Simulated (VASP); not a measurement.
# MgS (Imm2) in VASP: single point with PBEsol

Aim: the single point of MgS with PBEsol.

All numbers are computed with VASP 6.6.1; they aren't measurements. Logs are shortened: lines on timing, memory, paths and dates and some standing lists are left out, and cuts for length are marked.

**1. The cell of the first run**

It takes space group Imm2 (No. 44, orthorhombic). Conventional cell: a = 3.842 Å, b = 4.198 Å, c = 5.937 Å, α = 90.00°, β = 90.00°, γ = 90.00°. Within 3.2 Å of Mg (site symmetry mm2) lie 4 S at 2.43 to 2.57 Å. Within 3.2 Å of S (site symmetry mm2) lie 4 Mg at 2.43 to 2.57 Å.

**2. Single point, PBEsol**

File INCAR:

```
SYSTEM = MgS
PREC = Accurate ; ENCUT = 600
EDIFF = 1E-6 ; ISMEAR = 0
SIGMA = 0.1 ; LREAL = .False.
LASPH = .True. ; NELM = 120
ALGO = Normal ; ISIF = 2
LWAVE = .False. ; LCHARG = .False.
GGA = PS ; NBANDS = 16
GGA_COMPAT = .False.
```

File KPOINTS:

```
regular mesh
0
Gamma
  4 4 6
  0 0 0
```

File POSCAR:

```
MgS
1.0
    4.1979968432      0.0000000000      0.0000000000
    0.0000000000      5.9368641383      0.0000000000
    0.0000000000      0.0000000000      3.8418510665
Mg S
2 2
Direct
    0.0000000000      0.0000000000      0.0000000000
    0.5000000000      0.5000000000      0.4999970000
    0.5000000000      0.2500000000      0.0000000000
    0.0000000000      0.7500000000      0.4999970000
```

Potentials or basis: VASP PAW PBE potentials, release 64 (Mg, S).

Run with:

```
> cat potpaw_PBE.64/Mg/POTCAR potpaw_PBE.64/S/POTCAR > POTCAR
> mpirun -np 1 vasp_std > vasp.out
```

OUTCAR:

```text
SYSTEM = MgS
   PREC = Accurate
   ENCUT = 600
   EDIFF = 1E-6
   ISMEAR = 0
   LREAL = .False.
   LASPH = .True.
   NELM = 120
   ISIF = 2
   GGA = PS

 ion  position               nearest neighbor table
   1  0.000  0.000  0.000-   4 2.43   4 2.43   3 2.57   3 2.57
   2  0.500  0.500  0.500-   3 2.43   3 2.43   4 2.57   4 2.57
   3  0.500  0.250  0.000-   2 2.43   2 2.43   1 2.57   1 2.57
   4  0.000  0.750  0.500-   1 2.43   1 2.43   2 2.57   2 2.57

  LATTYP: Found a simple orthorhombic cell.
 ALAT       =     3.8418510665
 B/A-ratio  =     1.0927016093
 C/A-ratio  =     1.5453134532

  Lattice vectors:

 A1 = (   0.0000000000,   0.0000000000,   3.8418510665)
 A2 = (   4.1979968432,   0.0000000000,   0.0000000000)
 A3 = (   0.0000000000,   5.9368641383,   0.0000000000)

Analysis of symmetry for initial positions (statically):
=====================================================================
 Subroutine PRICEL returns following result:

  LATTYP: Found a body centered orthorhombic cell.
 ALAT       =     3.8418510665
 B/A-ratio  =     1.0927016094
 C/A-ratio  =     1.5453134532

  Lattice vectors:

 A1 = (  -2.0989984216,  -2.9684320691,  -1.9209140077)
 A2 = (   2.0989984216,  -2.9684320691,   1.9209140077)
 A3 = (  -2.0989984216,   2.9684320691,   1.9209370588)

   2 primitive cells build up your supercell.

 Routine SETGRP: Setting up the symmetry group for a
 simple orthorhombic supercell.

 Subroutine GETGRP returns: Found  4 space group operations
 (whereof  4 operations were pure point group operations)
 out of a pool of  8 trial point group operations.

The static configuration has the point symmetry C_2v.

Analysis of symmetry for dynamics (positions and initial velocities):
=====================================================================
 Subroutine PRICEL returns following result:

  LATTYP: Found a body centered orthorhombic cell.
 ALAT       =     3.8418510665
 B/A-ratio  =     1.0927016094
 C/A-ratio  =     1.5453134532

  Lattice vectors:

 A1 = (  -2.0989984216,  -2.9684320691,  -1.9209140077)
 A2 = (   2.0989984216,  -2.9684320691,   1.9209140077)
 A3 = (  -2.0989984216,   2.9684320691,   1.9209370588)

   2 primitive cells build up your supercell.

 Routine SETGRP: Setting up the symmetry group for a
 simple orthorhombic supercell.

 Subroutine GETGRP returns: Found  4 space group operations
 (whereof  4 operations were pure point group operations)
 out of a pool of  8 trial point group operations.

The dynamic configuration has the point symmetry C_2v.

 Subroutine INISYM returns: Found  4 space group operations
 (whereof  4 operations are pure point group operations),
 and found     2 'primitive' translations

----------------------------------------------------------------------------------------

                                     Primitive cell

  volume of cell :      47.8751

  direct lattice vectors                    reciprocal lattice vectors
    -2.098998422 -2.968432069 -1.920914008    -0.238208850 -0.168439091  0.000000000
     2.098998422 -2.968432069  1.920914008     0.000001429 -0.168439091  0.260291194
    -2.098998422  2.968432069  1.920937059    -0.238207421  0.000000000  0.260291194

  length of vectors
     4.111847997  4.111847997  4.111858765     0.291745066  0.310037470  0.352837471

  position of ions in fractional coordinates (direct lattice)
     0.000000000  0.000000000  0.000000000
     0.250000000  0.749997000  0.499997000

  ion indices of the primitive-cell ions
   primitive index   ion index
                 1           1
                 2           4

----------------------------------------------------------------------------------------

 KPOINTS: regular mesh

Automatic generation of k-mesh.
 Grid dimensions read from file:
 generate k-points for:    4    4    6

 Generating k-lattice:

  Cartesian coordinates                     Fractional coordinates (reciprocal lattice)
     0.059552212  0.000000000  0.000000000     0.250000000  0.000000000  0.000000000
     0.000000000  0.042109773  0.000000000     0.000000000  0.250000000  0.000000000
     0.000000000  0.000000000  0.043381866     0.000000000  0.000000000  0.166666667

  Length of vectors
     0.059552212  0.042109773  0.043381866

  Shift w.r.t. Gamma in fractional coordinates (k-lattice)
     0.000000000  0.000000000  0.000000000

 Subroutine IBZKPT returns following result:
 ===========================================

 Found     36 irreducible k-points:

 Following reciprocal coordinates:
            Coordinates               Weight
  0.000000  0.000000  0.000000      1.000000
  0.250000  0.000000  0.000000      2.000000
  0.500000  0.000000  0.000000      1.000000
  0.000000  0.250000  0.000000      2.000000
  0.250000  0.250000  0.000000      4.000000
  0.500000  0.250000  0.000000      2.000000
[... 16 lines left out ...]
  0.250000  0.250000  0.333333      8.000000
  0.500000  0.250000  0.333333      4.000000
 [... further k-points ...]
   k-points           NKPTS =     36   k-points in BZ     NKDIM =     36   number of bands    NBANDS=     16
   number of dos      NEDOS =    301   number of ions     NIONS =      4
   total plane-waves  NPLWV =  55296
   dimension x,y,z NGX =    36 NGY =   48 NGZ =   32
   dimension x,y,z NGXF=    72 NGYF=   96 NGZF=   64
   ions per type =               2   2
   NGX,Y,Z   is equivalent  to a cutoff of  14.26, 13.44, 13.85 a.u.
   NGXF,Y,Z  is equivalent  to a cutoff of  28.51, 26.88, 27.69 a.u.
 SYSTEM =  MgS
   PREC   = accura    normal or accurate (medium, high low for compatibility)
   ISTART =      0    job   : 0-new  1-cont  2-samecut
   ICHARG =      2    charge: 1-file 2-atom 10-const
   ISPIN  =      1    spin polarized calculation?
   LNONCOLLINEAR =      F non collinear calculations
   LSORBIT =      F    spin-orbit coupling
   LASPH  =      T    aspherical Exc in radial PAW
   ENCUT  =  600.0 eV  44.10 Ry    6.64 a.u.   8.38 11.86  7.67*2*pi/ulx,y,z
   NELM   =    120;   NELMIN=  2; NELMDL= -5     # of ELM steps
   EDIFF  = 0.1E-05   stopping-criterion for ELM
   LREAL  =      F    real-space projection
   EDIFFG = 0.1E-04   stopping-criterion for IOM
   NSW    =      0    number of steps for IOM
   IBRION =     -1    ionic relax: 0-MD 1-quasi-New 2-CG
   NFREE  =      0    steps in history (QN), initial steepest desc. (CG)
   ISIF   =      2    stress and relaxation
   ISYM   =      2    0-nonsym 1-usesym 2-fastsym
   POTIM  = 0.5000    time-step for ionic-motion
   TEBEG  =    0.0;   TEEND  =   0.0 temperature during run
   PSTRESS=    0.0 pullay stress
   NELECT =      16.0000    total number of electrons
   NUPDOWN=      -1.0000    fix difference up-down
   EMIN   =  10.00;   EMAX   =-10.00  energy-range for DOS
   EFERMI =   0.00;   METHOD = LEGACY
   ISMEAR =     0;   SIGMA  =   0.10  broadening in eV -4-tet -1-fermi 0-gaus
   EFERMI_NEDOS =   21; number of points for ismear=-14 and -15
   IALGO  =     38    algorithm
   IMIX   =      4    mixing-type and parameters
     AMIX     =   0.40;   BMIX     =  1.00
     AMIX_MAG =   1.60;   BMIX_MAG =  1.00
  volume/ion in A,a.u.               =      23.94       161.54
  Fermi-wavevector in a.u.,A,eV,Ry     =   0.901713  1.703990 11.062707  0.813086
  Thomas-Fermi vector in A             =   2.024827
   LORBIT       =      0    0 simple, 1 ext, 2 COOP (PROOUT), +10 PAW based schemes
   GGA     = PS    functional components
   LHFCALC =     F    Hartree Fock is set to
   AEXX    =    0.0000 exact exchange contribution
   IVDW    =     0    specifies the selected vdW correction
   LEPSILON=     F    determine dielectric tensor
   LRPA    =     F    only Hartree local field effects (RPA)
 non-spin polarized calculation
 Gauss-broadening in eV      SIGMA  =   0.10
  energy-cutoff  :      600.00
  volume of cell :       95.75
 maximum number of plane-waves:      3228
 NGX is ok and might be reduce to    36

 number of electron      16.0000001 magnetization

 Free energy of the ion-electron system (eV)
  ---------------------------------------------------
  ext. energy  EPLUGINS =         0.00000000
  ---------------------------------------------------
  free energy    TOTEN  =       -17.66298825 eV

  energy without entropy =      -17.66298825  energy(sigma->0) =      -17.66298825

 E-fermi :   1.3103     XC(G=0):  -8.3697

 val. band max:        0.9027542131   @ k =   0.0000   0.0000   0.0000
 cond. band min:       3.6549891036   @ k =   0.0000   0.0000   0.0000
 fundamental gap:      2.7522348904
 Fermi energy:         1.3102687513

 k-point     1 :       0.0000    0.0000    0.0000
  band No.  band energies     occupation
      1     -10.4184      2.00000
      2      -9.6556      2.00000
      3      -2.1547      2.00000
      4      -0.4362      2.00000
      5       0.1411      2.00000
      6       0.5801      2.00000
[... 8 lines left out ...]
     15      10.8491      0.00000
     16      10.9671      0.00000

 k-point     2 :       0.2500    0.0000    0.0000
  band No.  band energies     occupation
      1     -10.2405      2.00000
      2      -9.6820      2.00000
      3      -1.8525      2.00000
      4      -1.1419      2.00000
      5      -0.6168      2.00000
      6       0.1638      2.00000
[... 8 lines left out ...]
     15       9.5728      0.00000
     16      10.6648      0.00000

 k-point     3 :       0.5000    0.0000    0.0000
  band No.  band energies     occupation
      1      -9.8831      2.00000
      2      -9.8831      2.00000
      3      -1.6357      2.00000
      4      -1.6357      2.00000
      5      -0.8080      2.00000
      6      -0.8080      2.00000
[... 8 lines left out ...]
     15       9.8643      0.00000
     16       9.8643      0.00000
[... 362 lines left out ...]
 k-point    23 :       0.2500    0.2500    0.3333
  band No.  band energies     occupation
      1      -9.8395      2.00000
      2      -9.6232      2.00000
      3      -1.6881      2.00000
      4      -1.5267      2.00000
      5      -1.0467      2.00000
      6      -0.2127      2.00000
[... 8 lines left out ...]
     15       9.5803      0.00000
     16       9.8915      0.00000

 k-point    24 :       0.5000    0.2500    0.3333
  band No.  band energies     occupation
      1      -9.6465      2.00000
      2      -9.6465      2.00000
      3      -1.7110      2.00000
      4      -1.7110      2.00000
      5      -0.8218      2.00000
      6      -0.8218      2.00000
[... 8 lines left out ...]
     15      10.7413      0.00000
     16      10.7414      0.00000

 [... further k-points ...]

------------------------ aborting loop because EDIFF is reached ----------------------------------------

  FORCE on cell =-STRESS in cart. coord.  units (eV):
  Direction    XX          YY          ZZ          XY          YZ          ZX
  --------------------------------------------------------------------------------------
  -------------------------------------------------------------------------------------
  Total       -3.6884298     -2.1528178      0.9082220      0.0000000      0.0000000      0.0000000
  in kB      -61.7180742    -36.0228542     15.1971740      0.0000000      0.0000000      0.0000000
  external PRESSURE =     -27.5145848 kB  Pullay stress =       0.0000000 kB

 VOLUME and BASIS-vectors are now :
 -----------------------------------------------------------------------------
  energy-cutoff  :      600.00
  volume of cell :       95.75
      direct lattice vectors                 reciprocal lattice vectors
     4.197996843  0.000000000  0.000000000     0.238208850  0.000000000  0.000000000
     0.000000000  5.936864138  0.000000000     0.000000000  0.168439091  0.000000000
     0.000000000  0.000000000  3.841851066     0.000000000  0.000000000  0.260291194

 POSITION                                       TOTAL-FORCE (eV/Angst)
 -----------------------------------------------------------------------------------
      0.00000      0.00000      0.00000         0.000000      0.392080     -0.000000
      2.09900      2.96843      1.92091         0.000000      0.392080     -0.000000
      2.09900      1.48422      0.00000         0.000000     -0.392080     -0.000000
      0.00000      4.45265      1.92091         0.000000     -0.392080      0.000000
 -----------------------------------------------------------------------------------
    total drift:                                0.000000      0.000509      0.006418

  FREE ENERGIE OF THE ION-ELECTRON SYSTEM (eV)
  ---------------------------------------------------
  free  energy   TOTEN  =       -17.6629882465 eV

  energy  without entropy=      -17.6629882465  energy(sigma->0) =      -17.66298825
```

It took 50 s on 1 thread of Intel Xeon 8481C, shared host; peak memory 0.25 GiB.

Results:

```yaml
Free_energy: -17.6630 eV
Pressure: -2.8 GPa
Largest_force: 0.392 eV/Å
Band_gap_on_the_k_mesh: 2.75 eV
```

Forces in eV/Å, atoms in the order of the input:
```
Mg   0.000  0.392  0.000
Mg   0.000  0.392  0.000
S    0.000 -0.392  0.000
S    0.000 -0.392  0.000
```

Stress tensor (GPa, compression positive):
```
-6.17  0.00  0.00
 0.00 -3.60  0.00
 0.00  0.00  1.52
```

Caveat: the stress differs along the axes, from -6 to 2 GPa; the PAW data sets were made with another functional, which shifts forces and pressure a little.
